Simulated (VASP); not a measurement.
# InSb in VASP: single point with LDA

Aim: the single point of InSb with LDA.

Everything below comes from runs of VASP 6.6.1. Logs are shortened: lines on timing, memory, paths and dates and some standing lists are left out, and cuts for length are marked.

## (1) The cell of the first run

The cell holds a slab with vacuum, 18 atoms: a = 4.561 Å, b = 6.450 Å, c = 32.244 Å, α = 90.00°, β = 90.00°, γ = 90.00°.

## (2) Single point, LDA

INCAR

```
SYSTEM = InSb
ALGO     = Normal         ! electronic algorithm
DIPOL    = 0.5 0.5 0.500
EDIFF    = 1E-6           ! SCF threshold, eV
ENCUT    = 400            ! plane-wave cutoff, eV
GGA      = CA             ! functional
GGA_COMPAT= .False.      
IDIPOL   = 3            
ISIF     = 2              ! what is computed and relaxed
ISMEAR   = 0              ! smearing method
LASPH    = .True.         ! aspherical terms in the spheres
LCHARG   = .False.        ! write CHGCAR
LDIPOL   = .True.       
LREAL    = .False.        ! projectors in reciprocal space
LWAVE    = .False.        ! write WAVECAR
NBANDS   = 96             ! bands
NELM     = 120            ! most SCF steps
NELMDL   = -8           
PREC     = Accurate       ! precision mode
SIGMA    = 0.03           ! smearing width, eV
```

KPOINTS

```
k-points
0
Gamma
  6 4 1
  0 0 0
```

POSCAR

```
InSb
1.0
    4.5608936662      0.0000000000      0.0000000000
    0.0000000000      6.4500776530      0.0000000000
    0.0000000000      0.0000000000     32.2435458224
In Sb
9 9
Direct
    0.0000000000      0.0639434327      0.2344011924
    0.5000000000      0.4821579365      0.2846964477
    0.0000000000     -0.0103822181      0.3595018496
    0.5000000000      0.4883647560      0.4287340879
    0.0000000000     -0.0092722364      0.4999998351
    0.5000000000      0.4883635709      0.5712665741
    0.0000000000      0.9896160751      0.6404975534
    0.5000000000      0.4821530542      0.7153046191
    0.0000000000      0.0639344483      0.7655982544
    0.5000000000      0.2723568605      0.2083922129
    0.0000000000      0.7336709884      0.2891346987
    0.5000000000      0.2410550251      0.3574977815
    0.0000000000      0.7382788853      0.4297580514
    0.5000000000      0.2404181912      0.5000002359
    0.0000000000      0.7382775582      0.5702415005
    0.5000000000      0.2410528765      0.6425027200
    0.0000000000      0.7336647416      0.7108643082
    0.5000000000      0.2723460538      0.7916080770
```

Potentials or basis: VASP PAW LDA potentials, release 64 (In_d, Sb).

Started as:

```
$ cat potpaw_LDA.64/In_d/POTCAR potpaw_LDA.64/Sb/POTCAR > POTCAR
$ mpirun -np 1 vasp_std > vasp.out
```

OUTCAR:

```text
SYSTEM = InSb
   EDIFF = 1E-6
   ENCUT = 400
   GGA = CA
   ISIF = 2
   ISMEAR = 0
   LASPH = .True.
   LREAL = .False.
   NELM = 120
   NELMDL = -8
   PREC = Accurate

 ion  position               nearest neighbor table
   1  0.000  0.064  0.234-  11 2.77  10 2.78  10 2.78   2 3.89   2 3.89
   2  0.500  0.482  0.285-  11 2.80  11 2.80  10 2.81  12 2.82   1 3.89   1 3.89
   3  0.000  0.990  0.360-  13 2.79  12 2.80  12 2.80  11 2.81
   4  0.500  0.488  0.429-  13 2.79  13 2.79  12 2.80  14 2.80
   5  0.000  0.991  0.500-  13 2.79  15 2.79  14 2.79  14 2.79
   6  0.500  0.488  0.571-  15 2.79  15 2.79  16 2.80  14 2.80
   7  0.000  0.990  0.640-  15 2.79  16 2.80  16 2.80  17 2.81
   8  0.500  0.482  0.715-  17 2.80  17 2.80  18 2.81  16 2.82   9 3.89   9 3.89
   9  0.000  0.064  0.766-  17 2.77  18 2.78  18 2.78   8 3.89   8 3.89
  10  0.500  0.272  0.208-   1 2.78   1 2.78   2 2.81
  11  0.000  0.734  0.289-   1 2.77   2 2.80   2 2.80   3 2.81
  12  0.500  0.241  0.357-   4 2.80   3 2.80   3 2.80   2 2.82
  13  0.000  0.738  0.430-   3 2.79   5 2.79   4 2.79   4 2.79
  14  0.500  0.240  0.500-   5 2.79   5 2.79   4 2.80   6 2.80
  15  0.000  0.738  0.570-   7 2.79   5 2.79   6 2.79   6 2.79
  16  0.500  0.241  0.643-   6 2.80   7 2.80   7 2.80   8 2.82
  17  0.000  0.734  0.711-   9 2.77   8 2.80   8 2.80   7 2.81
  18  0.500  0.272  0.792-   9 2.78   9 2.78   8 2.81

  LATTYP: Found a simple orthorhombic cell.
 ALAT       =     4.5608936662
 B/A-ratio  =     1.4142135566
 C/A-ratio  =     7.0695675414

  Lattice vectors:

 A1 = (   4.5608936662,   0.0000000000,   0.0000000000)
 A2 = (   0.0000000000,   6.4500776530,   0.0000000000)
 A3 = (   0.0000000000,   0.0000000000,  32.2435458224)

Analysis of symmetry for initial positions (statically):
=====================================================================
 Subroutine PRICEL returns:
 Original cell was already a primitive cell.

 Routine SETGRP: Setting up the symmetry group for a
 simple orthorhombic supercell.

 Subroutine GETGRP returns: Found  2 space group operations
 (whereof  2 operations were pure point group operations)
 out of a pool of  8 trial point group operations.

The static configuration has the point symmetry C_1h.

Analysis of symmetry for dynamics (positions and initial velocities):
=====================================================================
 Subroutine PRICEL returns:
 Original cell was already a primitive cell.

 Routine SETGRP: Setting up the symmetry group for a
 simple orthorhombic supercell.

 Subroutine GETGRP returns: Found  2 space group operations
 (whereof  2 operations were pure point group operations)
 out of a pool of  8 trial point group operations.

The dynamic configuration has the point symmetry C_1h.

 Subroutine INISYM returns: Found  2 space group operations
 (whereof  2 operations are pure point group operations),
 and found     1 'primitive' translations

----------------------------------------------------------------------------------------

                                     Primitive cell

  volume of cell :     948.5444

  direct lattice vectors                    reciprocal lattice vectors
     4.560893666  0.000000000  0.000000000     0.219255276  0.000000000  0.000000000
     0.000000000  6.450077653  0.000000000     0.000000000  0.155036893  0.000000000
     0.000000000  0.000000000 32.243545822     0.000000000  0.000000000  0.031013959

  length of vectors
     4.560893666  6.450077653 32.243545822     0.219255276  0.155036893  0.031013959

  position of ions in fractional coordinates (direct lattice)
     0.000000000  0.063943433  0.234401192
     0.500000000  0.482157937  0.284696448
     0.000000000  0.989617782  0.359501850
     0.500000000  0.488364756  0.428734088
     0.000000000  0.990727764  0.499999835
     0.500000000  0.488363571  0.571266574
[... 10 lines left out ...]
     0.000000000  0.733664742  0.710864308
     0.500000000  0.272346054  0.791608077

  ion indices of the primitive-cell ions
   primitive index   ion index
                 1           1
                 2           2
                 3           3
                 4           4
                 5           5
                 6           6
[... 10 lines left out ...]
                17          17
                18          18

----------------------------------------------------------------------------------------

 KPOINTS: k-points

Automatic generation of k-mesh.
 Grid dimensions read from file:
 generate k-points for:    6    4    1

 Generating k-lattice:

  Cartesian coordinates                     Fractional coordinates (reciprocal lattice)
     0.036542546  0.000000000  0.000000000     0.166666667  0.000000000  0.000000000
     0.000000000  0.038759223  0.000000000     0.000000000  0.250000000  0.000000000
     0.000000000  0.000000000  0.031013959     0.000000000  0.000000000  1.000000000

  Length of vectors
     0.036542546  0.038759223  0.031013959

  Shift w.r.t. Gamma in fractional coordinates (k-lattice)
     0.000000000  0.000000000  0.000000000

 Subroutine IBZKPT returns following result:
 ===========================================

 Found     12 irreducible k-points:

 Following reciprocal coordinates:
            Coordinates               Weight
  0.000000  0.000000  0.000000      1.000000
  0.166667  0.000000  0.000000      2.000000
  0.333333  0.000000  0.000000      2.000000
  0.500000  0.000000  0.000000      1.000000
  0.000000  0.250000  0.000000      2.000000
  0.166667  0.250000  0.000000      4.000000
  0.333333  0.250000  0.000000      4.000000
  0.500000  0.250000  0.000000      2.000000
  0.000000  0.500000  0.000000      1.000000
  0.166667  0.500000  0.000000      2.000000
  0.333333  0.500000  0.000000      2.000000
  0.500000  0.500000  0.000000      1.000000
   k-points           NKPTS =     12   k-points in BZ     NKDIM =     12   number of bands    NBANDS=     96
   number of dos      NEDOS =    301   number of ions     NIONS =     18
   total plane-waves  NPLWV = 264600
   dimension x,y,z NGX =    30 NGY =   42 NGZ =  210
   dimension x,y,z NGXF=    60 NGYF=   84 NGZF=  420
   ions per type =               9   9
   NGX,Y,Z   is equivalent  to a cutoff of  10.94, 10.83, 10.83 a.u.
   NGXF,Y,Z  is equivalent  to a cutoff of  21.87, 21.65, 21.65 a.u.
 SYSTEM =  InSb
   PREC   = accura    normal or accurate (medium, high low for compatibility)
   ISTART =      0    job   : 0-new  1-cont  2-samecut
   ICHARG =      2    charge: 1-file 2-atom 10-const
   ISPIN  =      1    spin polarized calculation?
   LNONCOLLINEAR =      F non collinear calculations
   LSORBIT =      F    spin-orbit coupling
   LASPH  =      T    aspherical Exc in radial PAW
   ENCUT  =  400.0 eV  29.40 Ry    5.42 a.u.   7.44 10.52 52.58*2*pi/ulx,y,z
   NELM   =    120;   NELMIN=  2; NELMDL= -8     # of ELM steps
   EDIFF  = 0.1E-05   stopping-criterion for ELM
   LREAL  =      F    real-space projection
   EDIFFG = 0.1E-04   stopping-criterion for IOM
   NSW    =      0    number of steps for IOM
   IBRION =     -1    ionic relax: 0-MD 1-quasi-New 2-CG
   NFREE  =      0    steps in history (QN), initial steepest desc. (CG)
   ISIF   =      2    stress and relaxation
   ISYM   =      2    0-nonsym 1-usesym 2-fastsym
   POTIM  = 0.5000    time-step for ionic-motion
   TEBEG  =    0.0;   TEEND  =   0.0 temperature during run
   PSTRESS=    0.0 pullay stress
   NELECT =     162.0000    total number of electrons
   NUPDOWN=      -1.0000    fix difference up-down
   EMIN   =  10.00;   EMAX   =-10.00  energy-range for DOS
   EFERMI =   0.00;   METHOD = LEGACY
   ISMEAR =     0;   SIGMA  =   0.03  broadening in eV -4-tet -1-fermi 0-gaus
   EFERMI_NEDOS =   21; number of points for ismear=-14 and -15
   IALGO  =     38    algorithm
   IMIX   =      4    mixing-type and parameters
     AMIX     =   0.40;   BMIX     =  1.00
     AMIX_MAG =   1.60;   BMIX_MAG =  1.00
  volume/ion in A,a.u.               =      52.70       355.62
  Fermi-wavevector in a.u.,A,eV,Ry     =   0.908296  1.716430 11.224822  0.825001
  Thomas-Fermi vector in A             =   2.032205
   LORBIT       =      0    0 simple, 1 ext, 2 COOP (PROOUT), +10 PAW based schemes
   GGA     = CA    functional components
   LHFCALC =     F    Hartree Fock is set to
   AEXX    =    0.0000 exact exchange contribution
   IVDW    =     0    specifies the selected vdW correction
   LEPSILON=     F    determine dielectric tensor
   LRPA    =     F    only Hartree local field effects (RPA)
 non-spin polarized calculation
 Gauss-broadening in eV      SIGMA  =   0.03
  energy-cutoff  :      400.00
  volume of cell :      948.54
 maximum number of plane-waves:     17311
 NGX is ok and might be reduce to    30
   NGX = 15   NGY = 21   NGZ =105

 dipolmoment           0.000000      0.000000     -0.000004 electrons x Angstroem

 number of electron     162.0000070 magnetization

 dipolmoment           0.000000      0.000000      0.000003 electrons x Angstroem

 Free energy of the ion-electron system (eV)
  ---------------------------------------------------
  ext. energy  EPLUGINS =         0.00000000
  ---------------------------------------------------
  free energy    TOTEN  =       -71.96696444 eV

  energy without entropy =      -71.96696444  energy(sigma->0) =      -71.96696444

 E-fermi :   1.6455     XC(G=0):  -6.1864

 val. band max:        1.5004740552   @ k =   0.0000   0.0000   0.0000
 cond. band min:       1.8185525057   @ k =   0.0000   0.0000   0.0000
 fundamental gap:      0.3180784505
 Fermi energy:         1.6455131332

 k-point     1 :       0.0000    0.0000    0.0000
  band No.  band energies     occupation
      1     -13.2415      2.00000
      2     -13.2414      2.00000
      3     -13.1687      2.00000
      4     -13.1683      2.00000
      5     -13.1453      2.00000
      6     -13.1340      2.00000
[... 85 lines left out ...]
     92       3.7024      0.00000
     93       4.2558      0.00000

 k-point     2 :       0.1667    0.0000    0.0000
  band No.  band energies     occupation
      1     -13.2399      2.00000
      2     -13.2399      2.00000
      3     -13.1676      2.00000
      4     -13.1674      2.00000
      5     -13.1417      2.00000
      6     -13.1332      2.00000
[... 949 lines left out ...]
     92       4.3720      0.00000
     93       4.8857      0.00000

 k-point    12 :       0.5000    0.5000    0.0000
  band No.  band energies     occupation
      1     -13.2286      2.00000
      2     -13.2286      2.00000
      3     -13.1588      2.00000
      4     -13.1587      2.00000
      5     -13.1567      2.00000
      6     -13.1566      2.00000
[... 85 lines left out ...]
     92       4.8052      0.00000
     93       4.8880      0.00000
 [bands above 93 left out]

------------------------ aborting loop because EDIFF is reached ----------------------------------------

 vacuum level on the upper side and lower side of the slab       (xc-potential included)        -0.125        -0.125

  FORCE on cell =-STRESS in cart. coord.  units (eV):
  Direction    XX          YY          ZZ          XY          YZ          ZX
  --------------------------------------------------------------------------------------
  -------------------------------------------------------------------------------------
  Total       -1.5769577     -0.8719158      0.2880357      0.0000000      0.0002838      0.0000000
  in kB       -2.6636242     -1.4727446      0.4865183      0.0000000      0.0004794      0.0000000
  external PRESSURE =      -1.2166168 kB  Pullay stress =       0.0000000 kB

 VOLUME and BASIS-vectors are now :
 -----------------------------------------------------------------------------
  energy-cutoff  :      400.00
  volume of cell :      948.54
      direct lattice vectors                 reciprocal lattice vectors
     4.560893666  0.000000000  0.000000000     0.219255276  0.000000000  0.000000000
     0.000000000  6.450077653  0.000000000     0.000000000  0.155036893  0.000000000
     0.000000000  0.000000000 32.243545822     0.000000000  0.000000000  0.031013959

 POSITION                                       TOTAL-FORCE (eV/Angst)
 -----------------------------------------------------------------------------------
      0.00000      0.41244      7.55793         0.000000     -0.011000      0.010595
      2.28045      3.10996      9.17962         0.000000      0.006018      0.009162
      0.00000      6.38311     11.59161         0.000000      0.003705      0.004391
      2.28045      3.14999     13.82391         0.000000     -0.000870      0.000568
      0.00000      6.39027     16.12177         0.000000      0.000176     -0.000001
      2.28045      3.14998     18.41966         0.000000     -0.000869     -0.000580
[... 10 lines left out ...]
      0.00000      4.73219     22.92079         0.000000     -0.012207      0.003639
      2.28045      1.75665     25.52425         0.000000      0.012929      0.040395
 -----------------------------------------------------------------------------------
    total drift:                                0.000000      0.001653     -0.000027

  FREE ENERGIE OF THE ION-ELECTRON SYSTEM (eV)
  ---------------------------------------------------
  free  energy   TOTEN  =       -71.9669644410 eV

  energy  without entropy=      -71.9669644410  energy(sigma->0) =      -71.96696444

 vacuum level on the upper side and lower side of the slab         6.083         6.083
```

Run time: 52 min. Hardware: 1 thread of Intel Xeon 8259CL, shared host; peak memory 0.76 GiB.

Results:

| Quantity | Value |
| --- | --- |
| Free energy | -71.9670 eV |
| Largest force | 0.042 eV/Å |
| Band gap on the k mesh | 0.32 eV |

Forces on the atoms (eV/Å):
```
In   0.000 -0.011  0.011
In   0.000  0.006  0.009
In   0.000  0.004  0.004
In   0.000 -0.001  0.001
In   0.000  0.000  0.000
In   0.000 -0.001 -0.001
In   0.000  0.004 -0.004
In   0.000  0.006 -0.009
In   0.000 -0.011 -0.011
Sb   0.000  0.013 -0.040
Sb   0.000 -0.012 -0.004
Sb   0.000  0.000  0.000
Sb   0.000  0.001  0.000
Sb   0.000  0.000  0.000
Sb   0.000  0.001  0.000
Sb   0.000  0.000  0.000
Sb   0.000 -0.012  0.004
Sb   0.000  0.013  0.040
```

Caveat: spin-orbit coupling is left out, which moves the levels of the heavy elements.
